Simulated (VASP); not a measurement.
# Ru (P6/mmm) in VASP: further runs

Ru is run at these levels: PBE; tasks: single point.

Everything below comes from runs of VASP 6.6.1. Logs are shortened: lines on timing, memory, paths and dates and some standing lists are left out, and cuts for length are marked.

### 1 The cell of the first run

Symmetry: P6/mmm, No. 191, hexagonal system. Conventional cell: a = 4.300 Å, b = 4.300 Å, c = 2.659 Å, α = 90.00°, β = 90.00°, γ = 120.00°. Ru (site symmetry 6/mmm) has 14 Ru at 2.66 to 2.82 Å within 3.5 Å. Ru (site symmetry -6m2) has 11 Ru at 2.48 to 2.82 Å within 3.3 Å.

This isn't the form of Ru at room conditions, which is hcp.

### 2 Single point, PBE

Contents of INCAR:

```
  PREC = Accurate
  ENCUT = 520
  EDIFF = 1E-7
  ISMEAR = 0
  SIGMA = 0.1
  LREAL = F
  LASPH = T
  NELM = 100
  ALGO = Normal
  ISIF = 2
  LWAVE = F
  LCHARG = F
  GGA = PE
  NBANDS = 28
```

Contents of KPOINTS:

```
regular mesh
0
Gamma
  6 6 6
```

Contents of POSCAR:

```
Ru
1.0
    4.3001243195      0.0000000000      0.0000000000
   -2.1500621598      3.7240169001      0.0000000000
    0.0000000000      0.0000000000      2.6593728430
Ru
3
Direct
    0.0000000000      0.0000000000      0.0000000000
    0.3333333333      0.6666666667      0.5000000000
    0.6666666667      0.3333333333      0.5000000000
```

Potentials or basis: VASP PAW PBE potentials, release 64 (Ru_pv).

Run with:

```sh
$ cat potpaw_PBE.64/Ru_pv/POTCAR > POTCAR
$ mpirun -np 1 vasp_std > vasp.out
```

OUTCAR:

```text
PREC = Accurate
   ENCUT = 520
   EDIFF = 1E-7
   ISMEAR = 0
   LREAL = F
   LASPH = T
   NELM = 100
   ISIF = 2
   GGA = PE

 ion  position               nearest neighbor table
   1  0.000  0.000  0.000-   2 2.82   3 2.82   2 2.82   3 2.82   3 2.82   3 2.82   2 2.82   2 2.82
                             3 2.82   3 2.82   2 2.82   2 2.82
   2  0.333  0.667  0.500-   3 2.48   3 2.48   3 2.48   1 2.82   1 2.82   1 2.82   1 2.82   1 2.82
                             1 2.82
   3  0.667  0.333  0.500-   2 2.48   2 2.48   2 2.48   1 2.82   1 2.82   1 2.82   1 2.82   1 2.82
                             1 2.82

  LATTYP: Found a hexagonal cell.
 ALAT       =     4.3001243195
 C/A-ratio  =     0.6184409206

  Lattice vectors:

 A1 = (   4.3001243195,   0.0000000000,   0.0000000000)
 A2 = (  -2.1500621598,   3.7240169001,   0.0000000000)
 A3 = (   0.0000000000,   0.0000000000,   2.6593728430)

Analysis of symmetry for initial positions (statically):
=====================================================================
 Subroutine PRICEL returns:
 Original cell was already a primitive cell.

 Routine SETGRP: Setting up the symmetry group for a
 hexagonal supercell.

 Subroutine GETGRP returns: Found 24 space group operations
 (whereof 24 operations were pure point group operations)
 out of a pool of 24 trial point group operations.

The static configuration has the point symmetry D_6h.

Analysis of symmetry for dynamics (positions and initial velocities):
=====================================================================
 Subroutine PRICEL returns:
 Original cell was already a primitive cell.

 Routine SETGRP: Setting up the symmetry group for a
 hexagonal supercell.

 Subroutine GETGRP returns: Found 24 space group operations
 (whereof 24 operations were pure point group operations)
 out of a pool of 24 trial point group operations.

The dynamic configuration has the point symmetry D_6h.

 Subroutine INISYM returns: Found 24 space group operations
 (whereof 24 operations are pure point group operations),
 and found     1 'primitive' translations

----------------------------------------------------------------------------------------

                                     Primitive cell

  volume of cell :      42.5865

  direct lattice vectors                    reciprocal lattice vectors
     4.300124320  0.000000000  0.000000000     0.232551416  0.134263623  0.000000000
    -2.150062160  3.724016900  0.000000000     0.000000000  0.268527245  0.000000000
     0.000000000  0.000000000  2.659372843     0.000000000  0.000000000  0.376028507

  length of vectors
     4.300124320  4.300124320  2.659372843     0.268527245  0.268527245  0.376028507

  position of ions in fractional coordinates (direct lattice)
     0.000000000  0.000000000  0.000000000
     0.333333333  0.666666667  0.500000000
     0.666666667  0.333333333  0.500000000

  ion indices of the primitive-cell ions
   primitive index   ion index
                 1           1
                 2           2
                 3           3

----------------------------------------------------------------------------------------

 KPOINTS: regular mesh

Automatic generation of k-mesh.
 Grid dimensions read from file:
 generate k-points for:    6    6    6

 Generating k-lattice:

  Cartesian coordinates                     Fractional coordinates (reciprocal lattice)
     0.038758569  0.022377270  0.000000000     0.166666667 -0.000000000  0.000000000
     0.000000000  0.044754541  0.000000000     0.000000000  0.166666667  0.000000000
     0.000000000  0.000000000  0.062671418     0.000000000  0.000000000  0.166666667

  Length of vectors
     0.044754541  0.044754541  0.062671418

  Shift w.r.t. Gamma in fractional coordinates (k-lattice)
     0.000000000  0.000000000  0.000000000

 Subroutine IBZKPT returns following result:
 ===========================================

 Found     28 irreducible k-points:

 Following reciprocal coordinates:
            Coordinates               Weight
  0.000000  0.000000  0.000000      1.000000
  0.166667  0.000000  0.000000      6.000000
  0.333333 -0.000000  0.000000      6.000000
  0.500000  0.000000  0.000000      3.000000
  0.166667  0.166667  0.000000      6.000000
  0.333333  0.166667  0.000000     12.000000
[... 16 lines left out ...]
  0.166667  0.000000  0.500000      6.000000
  0.333333 -0.000000  0.500000      6.000000
 [... further k-points ...]
   k-points           NKPTS =     28   k-points in BZ     NKDIM =     28   number of bands    NBANDS=     28
   number of dos      NEDOS =    301   number of ions     NIONS =      3
   total plane-waves  NPLWV =  20480
   dimension x,y,z NGX =    32 NGY =   32 NGZ =   20
   dimension x,y,z NGXF=    64 NGYF=   64 NGZF=   40
   ions per type =               3
   NGX,Y,Z   is equivalent  to a cutoff of  12.37, 12.37, 12.50 a.u.
   NGXF,Y,Z  is equivalent  to a cutoff of  24.74, 24.74, 25.01 a.u.
 SYSTEM =  unknown system
   PREC   = accura    normal or accurate (medium, high low for compatibility)
   ISTART =      0    job   : 0-new  1-cont  2-samecut
   ICHARG =      2    charge: 1-file 2-atom 10-const
   ISPIN  =      1    spin polarized calculation?
   LNONCOLLINEAR =      F non collinear calculations
   LSORBIT =      F    spin-orbit coupling
   LASPH  =      T    aspherical Exc in radial PAW
   ENCUT  =  520.0 eV  38.22 Ry    6.18 a.u.   8.00  8.00  4.94*2*pi/ulx,y,z
   NELM   =    100;   NELMIN=  2; NELMDL= -5     # of ELM steps
   EDIFF  = 0.1E-06   stopping-criterion for ELM
   LREAL  =      F    real-space projection
   EDIFFG = 0.1E-05   stopping-criterion for IOM
   NSW    =      0    number of steps for IOM
   IBRION =     -1    ionic relax: 0-MD 1-quasi-New 2-CG
   NFREE  =      0    steps in history (QN), initial steepest desc. (CG)
   ISIF   =      2    stress and relaxation
   ISYM   =      2    0-nonsym 1-usesym 2-fastsym
   POTIM  = 0.5000    time-step for ionic-motion
   TEBEG  =    0.0;   TEEND  =   0.0 temperature during run
   PSTRESS=    0.0 pullay stress
   NELECT =      42.0000    total number of electrons
   NUPDOWN=      -1.0000    fix difference up-down
   EMIN   =  10.00;   EMAX   =-10.00  energy-range for DOS
   EFERMI =   0.00;   METHOD = LEGACY
   ISMEAR =     0;   SIGMA  =   0.10  broadening in eV -4-tet -1-fermi 0-gaus
   EFERMI_NEDOS =   21; number of points for ismear=-14 and -15
   IALGO  =     38    algorithm
   IMIX   =      4    mixing-type and parameters
     AMIX     =   0.40;   BMIX     =  1.00
     AMIX_MAG =   1.60;   BMIX_MAG =  1.00
  volume/ion in A,a.u.               =      14.20        95.80
  Fermi-wavevector in a.u.,A,eV,Ry     =   1.629549  3.079400 36.129297  2.655428
  Thomas-Fermi vector in A             =   2.721996
   LORBIT       =      0    0 simple, 1 ext, 2 COOP (PROOUT), +10 PAW based schemes
   GGA     = PE    functional components
   LHFCALC =     F    Hartree Fock is set to
   AEXX    =    0.0000 exact exchange contribution
   IVDW    =     0    specifies the selected vdW correction
   LEPSILON=     F    determine dielectric tensor
   LRPA    =     F    only Hartree local field effects (RPA)
 non-spin polarized calculation
 Gauss-broadening in eV      SIGMA  =   0.10
  energy-cutoff  :      520.00
  volume of cell :       42.59
 maximum number of plane-waves:      1164
 NGX is ok and might be reduce to    32

 number of electron      41.9999995 magnetization

 Free energy of the ion-electron system (eV)
  ---------------------------------------------------
  ext. energy  EPLUGINS =         0.00000000
  ---------------------------------------------------
  free energy    TOTEN  =       -26.83882850 eV

  energy without entropy =      -26.81333090  energy(sigma->0) =      -26.82607970

 E-fermi :  12.2436     XC(G=0): -13.8284

 val. band max:       12.2419070370   @ k =   0.1667   0.0000   0.3333
 cond. band min:      12.2532504494   @ k =   0.3333  -0.0000   0.0000
 fundamental gap:      0.0113434124
 Fermi energy:        12.2436185321

 k-point     1 :       0.0000    0.0000    0.0000
  band No.  band energies     occupation
      1     -31.2889      2.00000
      2     -31.2889      2.00000
      3     -30.9287      2.00000
      4     -30.9287      2.00000
      5     -30.6779      2.00000
      6     -30.4477      2.00000
[... 20 lines left out ...]
     27      21.2896      0.00000
     28      21.3619      0.00000

 k-point     2 :       0.1667    0.0000    0.0000
  band No.  band energies     occupation
      1     -31.3465      2.00000
      2     -31.2921      2.00000
      3     -30.8553      2.00000
      4     -30.8397      2.00000
      5     -30.6599      2.00000
      6     -30.4780      2.00000
[... 20 lines left out ...]
     27      18.6323      0.00000
     28      21.8084      0.00000

 k-point     3 :       0.3333   -0.0000    0.0000
  band No.  band energies     occupation
      1     -31.4293      2.00000
      2     -31.2233      2.00000
      3     -30.7301      2.00000
      4     -30.7255      2.00000
      5     -30.6666      2.00000
      6     -30.6121      2.00000
[... 20 lines left out ...]
     27      16.0730      0.00000
     28      22.0827      0.00000

 k-point     4 :       0.5000    0.0000    0.0000
  band No.  band energies     occupation
      1     -31.4626      2.00000
      2     -31.1082      2.00000
      3     -30.8884      2.00000
      4     -30.6627      2.00000
      5     -30.6215      2.00000
      6     -30.5574      2.00000
[... 20 lines left out ...]
     27      13.9732      0.00000
     28      22.2345      0.00000

 k-point     5 :       0.1667    0.1667    0.0000
  band No.  band energies     occupation
      1     -31.3872      2.00000
      2     -31.2801      2.00000
      3     -30.7454      2.00000
      4     -30.7443      2.00000
      5     -30.6359      2.00000
      6     -30.6271      2.00000
[... 20 lines left out ...]
     27      16.4119      0.00000
     28      22.5956      0.00000

 k-point     6 :       0.3333    0.1667    0.0000
  band No.  band energies     occupation
      1     -31.4187      2.00000
      2     -31.1767      2.00000
      3     -30.8822      2.00000
      4     -30.6550      2.00000
      5     -30.6357      2.00000
      6     -30.5733      2.00000
[... 463 lines left out ...]
      5     -30.8932      2.00000
      6     -30.8691      2.00000
[... 20 lines left out ...]
     27      16.2665      0.00000
     28      22.6664      0.00000

 k-point    22 :       0.0000    0.0000    0.5000
  band No.  band energies     occupation
      1     -31.2291      2.00000
      2     -31.2150      2.00000
      3     -31.2150      2.00000
      4     -31.1049      2.00000
      5     -31.0118      2.00000
      6     -30.7153      2.00000
[... 20 lines left out ...]
     27      21.7955      0.00000
     28      22.5971      0.00000

 k-point    23 :       0.1667    0.0000    0.5000
  band No.  band energies     occupation
      1     -31.2380      2.00000
      2     -31.2313      2.00000
      3     -31.2027      2.00000
      4     -31.1001      2.00000
      5     -31.0258      2.00000
      6     -30.7156      2.00000
[... 20 lines left out ...]
     27      21.4349      0.00000
     28      22.3440      0.00000

 k-point    24 :       0.3333   -0.0000    0.5000
  band No.  band energies     occupation
      1     -31.2619      2.00000
      2     -31.2586      2.00000
      3     -31.2466      2.00000
      4     -31.0623      2.00000
      5     -30.9710      2.00000
      6     -30.7161      2.00000
[... 20 lines left out ...]
     27      20.4973      0.00000
     28      21.4162      0.00000

 [... further k-points ...]

------------------------ aborting loop because EDIFF is reached ----------------------------------------

  FORCE on cell =-STRESS in cart. coord.  units (eV):
  Direction    XX          YY          ZZ          XY          YZ          ZX
  --------------------------------------------------------------------------------------
  -------------------------------------------------------------------------------------
  Total       -0.9793839     -0.9793839      0.5961073      0.0000000      0.0000000      0.0000000
  in kB      -36.8461120    -36.8461120     22.4265829      0.0000000      0.0000000      0.0000000
  external PRESSURE =     -17.0885471 kB  Pullay stress =       0.0000000 kB

 VOLUME and BASIS-vectors are now :
 -----------------------------------------------------------------------------
  energy-cutoff  :      520.00
  volume of cell :       42.59
      direct lattice vectors                 reciprocal lattice vectors
     4.300124320  0.000000000  0.000000000     0.232551416  0.134263623  0.000000000
    -2.150062160  3.724016900  0.000000000     0.000000000  0.268527245  0.000000000
     0.000000000  0.000000000  2.659372843     0.000000000  0.000000000  0.376028507

 POSITION                                       TOTAL-FORCE (eV/Angst)
 -----------------------------------------------------------------------------------
      0.00000      0.00000      0.00000         0.000000      0.000000      0.000000
     -0.00000      2.48268      1.32969         0.000000      0.000000      0.000000
      2.15006      1.24134      1.32969        -0.000000     -0.000000      0.000000
 -----------------------------------------------------------------------------------
    total drift:                               -0.000000      0.000000      0.000000

  FREE ENERGIE OF THE ION-ELECTRON SYSTEM (eV)
  ---------------------------------------------------
  free  energy   TOTEN  =       -26.8388285037 eV

  energy  without entropy=      -26.8133308968  energy(sigma->0) =      -26.82607970
```

Wall time 12 s (1 thread of Intel Xeon 6975P-C (Granite Rapids), shared host); peak memory 0.16 GiB.

Results:

- Free energy: -26.8388 eV
- Pressure: -1.7 GPa
- Band gap on the k mesh: zero (bands 21 and 22 overlap by 2.29 eV)

Stress tensor (GPa, compression positive):
```
-3.68  0.00  0.00
 0.00 -3.68  0.00
 0.00  0.00  2.24
```

Caveat: the k points lie up to 0.39 Å⁻¹ apart, too coarse for converged energies and pressures of a metal.

### 3 Single point, PBE

This run uses another cell than the first one, of 14.11 Å³/atom.

Contents of INCAR:

```
  PREC = Accurate
  ENCUT = 520
  EDIFF = 1E-6
  ISMEAR = 0
  SIGMA = 0.1
  LREAL = False
  LASPH = True
  NELM = 100
  ALGO = Fast
  ISIF = 2
  LWAVE = False
  LCHARG = False
  GGA = PE
  NBANDS = 28
```

Contents of KPOINTS:

```
regular mesh
0
Gamma
  12 12 16
```

Contents of POSCAR:

```
Ru
1.0
    4.2671661769      0.0000000000      0.0000000000
   -2.1335830885      3.6954743113      0.0000000000
    0.0000000000      0.0000000000      2.6838524258
Ru
3
Direct
    0.0000000000      0.0000000000      0.0000000000
    0.3333333333      0.6666666667      0.5000000000
    0.6666666667      0.3333333333      0.5000000000
```

Potentials or basis: VASP PAW PBE potentials, release 64 (Ru_pv).

Run with:

```sh
$ cat potpaw_PBE.64/Ru_pv/POTCAR > POTCAR
$ mpirun -np 1 vasp_std > vasp.out
```

It took 59 s on 1 thread of Intel Xeon 6975P-C (Granite Rapids), shared host; peak memory 0.26 GiB.

It converged, with:

```yaml
Free_energy: -26.9332 eV
Pressure: 0.0 GPa
Band_gap_on_the_k_mesh: zero (bands 21 and 22 overlap by 2.43 eV)
```

Stress tensor (GPa, compression positive):
```
 0.07  0.00  0.00
 0.00  0.07  0.00
 0.00  0.00 -0.02
```

Levels at points of the mesh, in eV from the Fermi level:
```tsv
k point	band 18	band 19	band 20	band 21	band 22	band 23	band 24	band 25
(0.00, 0.00, 0.00)	-2.08	-2.08	-1.41	-1.41	-1.31	-1.31	1.62	1.62
(0.50, 0.00, 0.00)	-2.44	-1.16	-1.08	0.38	0.76	0.79	0.81	1.28
(0.00, 0.00, 0.50)	-1.91	-1.91	0.64	0.64	1.31	1.31	2.37	3.37
(0.50, 0.00, 0.50)	-1.97	-0.75	-0.51	0.30	0.93	1.24	2.06	3.08
```
